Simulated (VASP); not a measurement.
# LiTe64Mo32 (a cell with a defect) in VASP: notebook

The runs below take LiTe64Mo32 (a cell with a defect) through single point, with PBE.

Everything below comes from runs of VASP 6.6.1. Logs are shortened: lines on timing, memory, paths and dates and some standing lists are left out, and cuts for length are marked.

### 1 The cell of the first run

The cell holds a defect, 97 atoms: a = 13.892 Å, b = 13.892 Å, c = 13.773 Å, α = 90.00°, β = 90.00°, γ = 120.00°.

### 2 Single point, PBE

INCAR reads:

```
SYSTEM = LiTe64Mo32
PREC     = Accurate       ! precision mode
ENCUT    = 520            ! plane-wave cutoff, eV
EDIFF    = 1E-7           ! SCF threshold, eV
ISMEAR   = -1             ! smearing method
SIGMA    = 0.01           ! smearing width, eV
LREAL    = Auto         
LASPH    = .True.         ! aspherical terms in the spheres
NELM     = 60             ! most SCF steps
ALGO     = Normal         ! electronic algorithm
ISIF     = 2              ! what is computed and relaxed
LWAVE    = .False.        ! write WAVECAR
LCHARG   = .False.        ! write CHGCAR
GGA      = PE             ! functional
NELECT   = 834.0        
NBANDS   = 472            ! bands
LUSENCCL = .False.
```

KPOINTS reads:

```
Automatic mesh
0
Gamma
  1 1 1
  0.25 0.25 0.25
```

POSCAR reads:

```
LiTe64Mo32
1.0
   13.8921591300      0.0000000000      0.0000000000
   -6.9460795700     12.0309627200      0.0000000000
    0.0000000000      0.0000000000     13.7729284500
Te Mo Li
64 32 1
Direct
    0.0791184262      0.1650097375      0.6125015483
    0.1708665657      0.0868721003      0.1196537836
    0.1663122971      0.0834505121      0.3871211572
    0.0821039532      0.1663329899      0.8805928270
    0.0787205493      0.4168462755      0.6143053767
    0.1707438234      0.3358762797      0.1197604421
    0.1661977909      0.3346462036      0.3871464242
    0.0797603549      0.4158717899      0.8811708450
    0.0799338638      0.6653010392      0.6169278401
    0.1692605648      0.5851259923      0.1187597834
    0.1684421108      0.5854294593      0.3829079646
    0.0818355947      0.6663177492      0.8809551319
    0.0787450003      0.9127049311      0.6141475308
    0.1694151616      0.8360970135      0.1185013054
    0.1685483026      0.8349584513      0.3830577512
    0.0798161894      0.9146457566      0.8809641351
    0.3306747539      0.1641409791      0.6157162604
    0.4184952940      0.0859976067      0.1196611894
    0.4198945725      0.0832063920      0.3872101724
    0.3258934853      0.1520195883      0.8716356905
    0.3306436506      0.4173710049      0.6160256354
    0.4229594438      0.3376864424      0.1390926416
    0.4202892124      0.3361204830      0.3858981784
    0.3259119019      0.4241857546      0.8718162621
    0.3305678094      0.6674116766      0.6132112013
    0.4184890345      0.5844942058      0.1196805027
    0.4199313369      0.5885804956      0.3873134184
    0.3318190483      0.6682997186      0.8811703367
    0.3305592350      0.9137294542      0.6130303392
    0.4183904498      0.8351571054      0.1179184228
    0.4192524788      0.8355503407      0.3839582133
    0.3318189003      0.9141952524      0.8809261621
    0.5840883663      0.1670517187      0.6146092337
    0.6683863370      0.0858892197      0.1187476582
    0.6694487734      0.0849382567      0.3829128293
    0.5809353913      0.1646165852      0.8817758724
    0.5794765733      0.4151149926      0.6169947830
    0.6692583558      0.3358131094      0.1193155839
    0.6718252016      0.3345542741      0.3872960656
    0.5791533545      0.4148052917      0.8825744680
    0.5838651419      0.6675920445      0.6145559407
    0.6691982877      0.5852639696      0.1192137174
    0.6717563669      0.5890231035      0.3874160110
    0.5809227327      0.6669645802      0.8822020708
    0.5826209193      0.9166012942      0.6162188405
    0.6682668493      0.8342165323      0.1187008272
    0.6693619488      0.8361376586      0.3829314891
    0.5812896283      0.9160086567      0.8807500920
    0.8316814151      0.1663323249      0.6161959696
    0.9204622071      0.0862154612      0.1184941900
    0.9181092152      0.0849763252      0.3829220502
    0.8317174268      0.1658630358      0.8817791397
    0.8298977363      0.4160263909      0.6171861003
    0.9194812025      0.3358556663      0.1176793306
    0.9188647181      0.3350193242      0.3838152517
    0.8299512977      0.4150770904      0.8825527588
    0.8297813386      0.6644891341      0.6174643273
    0.9184836735      0.5851250780      0.1183719211
    0.9191756072      0.5854602964      0.3831942509
    0.8299281130      0.6655019375      0.8822617531
    0.8315209037      0.9161969209      0.6163072023
    0.9195204585      0.8354373822      0.1179260464
    0.9189517985      0.8356411065      0.3834255016
    0.8316920624      0.9166447654      0.8816859134
    0.0870960349      0.1694882652      0.2524458043
    0.1591549695      0.0791992314      0.7450321141
    0.0852030747      0.4176181173      0.2512713264
    0.1589084457      0.3305652334      0.7452645265
    0.0853810087      0.6688085723      0.2503738412
    0.1654677155      0.5824730043      0.7481572301
    0.0857173795      0.9197126828      0.2512209377
    0.1654031510      0.8335696181      0.7480025063
    0.3330231534      0.1626578891      0.2569668472
    0.4174576310      0.0786051808      0.7452203819
    0.3329276730      0.4224602069      0.2570720535
    0.4124626910      0.3313662500      0.7485741349
    0.3365885488      0.6693336342      0.2514902341
    0.4176657617      0.5896430041      0.7455935778
    0.3364782768      0.9191552877      0.2514834817
    0.4139725999      0.8322810263      0.7472898039
    0.5849859944      0.1695721321      0.2524111711
    0.6654901504      0.0834388755      0.7488848169
    0.5947327505      0.4233637090      0.2569115938
    0.6627135206      0.3316057154      0.7497361972
    0.5850090257      0.6672433609      0.2523983924
    0.6622102730      0.5816199553      0.7498081499
    0.5846775714      0.9182162107      0.2504651072
    0.6651919509      0.8323199259      0.7489501624
    0.8362058696      0.1695688905      0.2503005815
    0.9157426457      0.0833093763      0.7485677456
    0.8354901170      0.4177723028      0.2512521584
    0.9137010152      0.3328599791      0.7490542071
    0.8351822820      0.6691880099      0.2512676961
    0.9132816190      0.5817576002      0.7500986473
    0.8360003762      0.9186228282      0.2502683443
    0.9138259535      0.8317763285      0.7489593834
    0.3676002790      0.3085945893     -0.0270945283
```

Potentials or basis: VASP PAW PBE potentials, release 64 (Te, Mo_sv, Li_sv).

Started as:

```
$ cat potpaw_PBE.64/Te/POTCAR potpaw_PBE.64/Mo_sv/POTCAR potpaw_PBE.64/Li_sv/POTCAR > POTCAR
$ mpirun -np 1 vasp_std > vasp.out
```

OUTCAR:

```text
SYSTEM = LiTe64Mo32
   PREC = Accurate
   ENCUT = 520
   EDIFF = 1E-7
   ISMEAR = -1
   LREAL = Auto
   LASPH = .True.
   NELM = 60
   ISIF = 2
   GGA = PE
   NELECT = 834.0

 ion  position               nearest neighbor table
   1  0.079  0.165  0.613-  68 2.70  66 2.70  90 2.72  49 3.45  61 3.45  21 3.50  17 3.50   5 3.50
                            13 3.50
   2  0.171  0.087  0.120-  71 2.71  65 2.71  73 2.72  18 3.45   6 3.46  14 3.47  50 3.47  62 3.49
                            22 3.50
   3  0.166  0.083  0.387-  73 2.69  71 2.72  65 2.72  63 3.44  51 3.46  15 3.47   7 3.49  23 3.52
                            19 3.52
   4  0.082  0.166  0.881-  90 2.70  68 2.72  66 2.72  64 3.47  52 3.48  16 3.48   8 3.48  24 3.49
                            20 3.49
   5  0.079  0.417  0.614-  68 2.70  70 2.72  92 2.72   9 3.44  53 3.45  49 3.46  25 3.49  21 3.50
                             1 3.50   8 3.68
   6  0.171  0.336  0.120-  67 2.71  65 2.71  75 2.72  26 3.45   2 3.46  50 3.47  10 3.47  54 3.49
                            22 3.50   7 3.68
   7  0.166  0.335  0.387-  75 2.69  65 2.72  67 2.72  55 3.44  51 3.46  11 3.47   3 3.49  23 3.52
                            27 3.53   6 3.68
   8  0.080  0.416  0.881-  92 2.70  70 2.72  68 2.72  24 3.37  52 3.46  12 3.46  56 3.46   4 3.48
                            28 3.50   5 3.68
   9  0.080  0.665  0.617-  72 2.71  70 2.71  94 2.72   5 3.44  13 3.45  29 3.47  25 3.47  53 3.47
[... 160 lines left out ...]
                            95 3.48  65 3.49  81 3.49
  90  0.916  0.083  0.749-   4 2.70  61 2.71  49 2.71   1 2.72  64 2.72  52 2.72  68 3.41  66 3.41
                            82 3.48  92 3.48  96 3.48  88 3.48
  91  0.835  0.418  0.251-  38 2.70  55 2.71  54 2.71  59 2.72  39 2.72  58 2.72  83 3.39  89 3.45
                            81 3.46  67 3.47  69 3.48
  92  0.914  0.333  0.749-   8 2.70  53 2.71  49 2.71  56 2.71  52 2.72   5 2.72  68 3.42  82 3.46
                            94 3.46  84 3.48  90 3.48  70 3.48
  93  0.835  0.669  0.251-  42 2.70  63 2.71  59 2.72  62 2.72  43 2.72  58 2.72  83 3.38  95 3.46
                            85 3.46  69 3.48  71 3.48
  94  0.913  0.582  0.750-  53 2.71  57 2.71  56 2.71  60 2.71  12 2.71   9 2.72  92 3.46  96 3.47
                            84 3.48  86 3.49
  95  0.836  0.919  0.250-  51 2.71  62 2.71  63 2.71  46 2.71  47 2.71  50 2.71  93 3.46  71 3.46
                            89 3.48  65 3.49  87 3.49  85 3.49
  96  0.914  0.832  0.749-  16 2.70  57 2.71  61 2.71  60 2.72  64 2.72  13 2.72  66 3.42  88 3.46
                            94 3.47  90 3.48  72 3.48  86 3.49
  97  0.368  0.309  0.973-  22 2.38  20 2.40  24 2.40  40 2.83

  LATTYP: Found a hexagonal cell.
 ALAT       =    13.8921591300
 C/A-ratio  =     0.9914174119

  Lattice vectors:

 A1 = (  13.8921591300,   0.0000000000,   0.0000000000)
 A2 = (  -6.9460795700,  12.0309627200,   0.0000000000)
 A3 = (   0.0000000000,   0.0000000000,  13.7729284500)

Analysis of symmetry for initial positions (statically):
=====================================================================
 Subroutine PRICEL returns:
 Original cell was already a primitive cell.

 Routine SETGRP: Setting up the symmetry group for a
 hexagonal supercell.

 Subroutine GETGRP returns: Found  1 space group operations
 (whereof  1 operations were pure point group operations)
 out of a pool of 24 trial point group operations.

The static configuration has the point symmetry C_1 .

Analysis of symmetry for dynamics (positions and initial velocities):
=====================================================================
 Subroutine PRICEL returns:
 Original cell was already a primitive cell.
[... 202 lines left out ...]
   LASPH  =      T    aspherical Exc in radial PAW
   ENCUT  =  520.0 eV  38.22 Ry    6.18 a.u.  25.83 25.83 25.61*2*pi/ulx,y,z
   NELM   =     60;   NELMIN=  2; NELMDL= -5     # of ELM steps
   EDIFF  = 0.1E-06   stopping-criterion for ELM
   LREAL  =      T    real-space projection
[... 7 lines left out ...]
   TEBEG  =    0.0;   TEEND  =   0.0 temperature during run
   PSTRESS=    0.0 pullay stress
   NELECT =     834.0000    total number of electrons
   NUPDOWN=      -1.0000    fix difference up-down
   EMIN   =  10.00;   EMAX   =-10.00  energy-range for DOS
   EFERMI =   0.00;   METHOD = LEGACY
   ISMEAR =    -1;   SIGMA  =   0.01  broadening in eV -4-tet -1-fermi 0-gaus
   EFERMI_NEDOS =   21; number of points for ismear=-14 and -15
   IALGO  =     38    algorithm
   IMIX   =      4    mixing-type and parameters
     AMIX     =   0.40;   BMIX     =  1.00
     AMIX_MAG =   1.60;   BMIX_MAG =  1.00
  volume/ion in A,a.u.               =      23.73       160.15
  Fermi-wavevector in a.u.,A,eV,Ry     =   1.167073  2.205448 18.531945  1.362060
  Thomas-Fermi vector in A             =   2.303578
   LORBIT       =      0    0 simple, 1 ext, 2 COOP (PROOUT), +10 PAW based schemes
   GGA     = PE    functional components
   LHFCALC =     F    Hartree Fock is set to
   AEXX    =    0.0000 exact exchange contribution
   IVDW    =     0    specifies the selected vdW correction
   LEPSILON=     F    determine dielectric tensor
   LRPA    =     F    only Hartree local field effects (RPA)
 non-spin polarized calculation
  energy-cutoff  :      520.00
  volume of cell :     2301.95
 maximum number of plane-waves:     61990
 NGX is ok and might be reduce to   108

 number of electron     834.0000001 magnetization

 Free energy of the ion-electron system (eV)
  ---------------------------------------------------
  ext. energy  EPLUGINS =         0.00000000
  ---------------------------------------------------
  free energy    TOTEN  =      -583.86488216 eV

  energy without entropy =     -583.86488216  energy(sigma->0) =     -583.86488216

 E-fermi :   9.0605     XC(G=0): -10.6874

 val. band max:        8.6923338324   @ k =  -0.2500   0.5000   0.2500
 cond. band min:       9.4344407622   @ k =   0.2500   0.5000   0.2500
 fundamental gap:      0.7421069298
 Fermi energy:         9.0605329183

 k-point     1 :       0.2500    0.2500    0.2500
  band No.  band energies     occupation
      1     -52.1577      2.00000
      2     -52.1068      2.00000
      3     -52.1061      2.00000
      4     -52.0985      2.00000
      5     -52.0956      2.00000
      6     -52.0924      2.00000
[... 2581 lines left out ...]
    428       9.9025      0.00000
    429       9.9176      0.00000
 [bands above 429 left out]

------------------------ aborting loop because EDIFF is reached ----------------------------------------

  FORCE on cell =-STRESS in cart. coord.  units (eV):
  Direction    XX          YY          ZZ          XY          YZ          ZX
  --------------------------------------------------------------------------------------
  -------------------------------------------------------------------------------------
  Total       61.7745167     62.7655712     50.1294369     -0.8217694      2.0602339      2.8714337
  in kB       42.9955508     43.6853325     34.8904835     -0.5719580      1.4339391      1.9985405
  external PRESSURE =      40.5237889 kB  Pullay stress =       0.0000000 kB

 VOLUME and BASIS-vectors are now :
 -----------------------------------------------------------------------------
  energy-cutoff  :      520.00
  volume of cell :     2301.95
      direct lattice vectors                 reciprocal lattice vectors
    13.892159130  0.000000000  0.000000000     0.071983051  0.041559434 -0.000000000
    -6.946079570 12.030962720  0.000000000     0.000000000  0.083118868  0.000000000
     0.000000000  0.000000000 13.772928450     0.000000000 -0.000000000  0.072606200

 POSITION                                       TOTAL-FORCE (eV/Angst)
 -----------------------------------------------------------------------------------
     -0.04704      1.98523      8.43594         0.000213     -0.004012     -0.017294
      1.77028      1.04516      1.64798        -0.006505     -0.001375     -0.015254
      1.73078      1.00399      5.33179        -0.005421     -0.002489      0.011816
     -0.01476      2.00115     12.12834         0.004467      0.001928      0.023687
     -1.80185      5.01506      8.46078         0.011162     -0.003078     -0.019615
      0.03898      4.04091      1.64945        -0.000945      0.000130     -0.020736
[... 89 lines left out ...]
      6.91743     10.00707     10.31536        -0.007622     -0.001475      0.001457
      2.96324      3.71269     13.39976         0.153526      0.107572     -0.043468
 -----------------------------------------------------------------------------------
    total drift:                                0.014963      0.013647     -0.019682

  FREE ENERGIE OF THE ION-ELECTRON SYSTEM (eV)
  ---------------------------------------------------
  free  energy   TOTEN  =      -583.8648821615 eV

  energy  without entropy=     -583.8648821615  energy(sigma->0) =     -583.86488216
```

It took 15 min on 1 × NVIDIA H100 80GB with 1 thread of AMD EPYC 7R13 (Zen 3), shared host; peak memory 5 GiB.

Results:

- Free energy: -583.8649 eV
- Largest force: 0.192 eV/Å

Forces on the atoms (eV/Å):
```
Te   0.000 -0.004 -0.017
Te  -0.007 -0.001 -0.015
Te  -0.005 -0.002  0.012
Te   0.004  0.002  0.024
Te   0.011 -0.003 -0.020
Te  -0.001  0.000 -0.021
Te  -0.014  0.003  0.015
Te   0.007 -0.002  0.014
Te   0.009 -0.005 -0.011
Te  -0.001 -0.003 -0.021
Te  -0.004 -0.002  0.015
Te   0.003 -0.003  0.016
Te   0.002 -0.001 -0.018
Te  -0.011  0.001 -0.010
Te  -0.005  0.000  0.012
Te   0.001  0.009  0.019
Te   0.000 -0.004 -0.019
Te  -0.006  0.001 -0.014
Te  -0.004  0.000  0.020
Te  -0.004  0.002  0.018
Te   0.005 -0.008 -0.006
Te  -0.008 -0.016  0.007
Te  -0.007 -0.002  0.021
Te   0.007 -0.005  0.020
Te   0.003 -0.004 -0.011
Te  -0.002 -0.009 -0.021
Te  -0.008  0.004  0.018
Te   0.006  0.001  0.012
Te  -0.003 -0.002 -0.008
Te  -0.007  0.001 -0.017
Te  -0.008  0.000  0.009
Te  -0.002  0.006  0.018
Te   0.001 -0.004 -0.022
Te  -0.014  0.002 -0.014
Te  -0.009  0.000  0.012
Te  -0.001  0.000  0.024
Te   0.006 -0.005 -0.015
Te  -0.012 -0.003 -0.014
Te  -0.009  0.002  0.021
Te   0.024  0.017  0.000
Te  -0.006  0.008 -0.018
Te  -0.006 -0.007 -0.019
Te  -0.006 -0.002  0.019
Te   0.005 -0.001  0.016
Te  -0.004 -0.002 -0.012
Te  -0.002 -0.003 -0.020
Te  -0.009  0.002  0.017
Te   0.002 -0.003  0.019
Te   0.002 -0.008 -0.010
Te  -0.006 -0.009 -0.014
Te  -0.005 -0.003  0.014
Te   0.004 -0.002  0.018
Te   0.011  0.000 -0.019
Te  -0.009 -0.004 -0.011
Te  -0.007 -0.002  0.009
Te   0.011  0.006  0.011
Te   0.007  0.008 -0.021
Te  -0.011  0.000 -0.013
Te  -0.006  0.000  0.011
Te   0.005  0.009  0.012
Te   0.003 -0.005 -0.018
Te  -0.007 -0.003 -0.016
Te  -0.011  0.002  0.024
Te   0.001 -0.002  0.015
Mo   0.006 -0.010  0.002
Mo  -0.011 -0.009  0.011
Mo   0.010  0.001  0.007
Mo   0.007  0.011 -0.002
Mo   0.005 -0.012  0.001
Mo  -0.018  0.008  0.002
Mo  -0.007 -0.023 -0.001
Mo  -0.010  0.009  0.002
Mo   0.000 -0.012  0.010
Mo   0.002  0.015  0.006
Mo   0.002 -0.009  0.001
Mo  -0.011  0.016 -0.002
Mo  -0.001 -0.019  0.006
Mo  -0.001 -0.013 -0.008
Mo  -0.002 -0.005 -0.002
Mo   0.000  0.007  0.002
Mo   0.005 -0.010 -0.003
Mo  -0.014  0.007 -0.002
Mo  -0.003 -0.009  0.000
Mo  -0.004 -0.010 -0.008
Mo  -0.003 -0.010  0.002
Mo   0.010  0.023 -0.004
Mo   0.006  0.000 -0.001
Mo   0.002  0.019  0.004
Mo  -0.005 -0.015  0.001
Mo  -0.013 -0.004  0.002
Mo  -0.007 -0.004  0.003
Mo   0.004  0.000 -0.002
Mo   0.013  0.008 -0.006
Mo  -0.007  0.020 -0.001
Mo   0.010 -0.015 -0.002
Mo  -0.008 -0.001  0.001
Li   0.154  0.108 -0.043
```

Caveat: the cell carries a net charge on a neutralising background, which shifts energy and pressure; the cell is charged against a uniform background, so pressure and absolute levels hang on convention; the cutoff is under 1.25 times the usual one of these potentials, so pressure, stress and relaxed cells hold a basis-set (Pulay) error; spin-orbit coupling is left out, which moves the levels of the heavy elements.

[end of part 1 of 2]
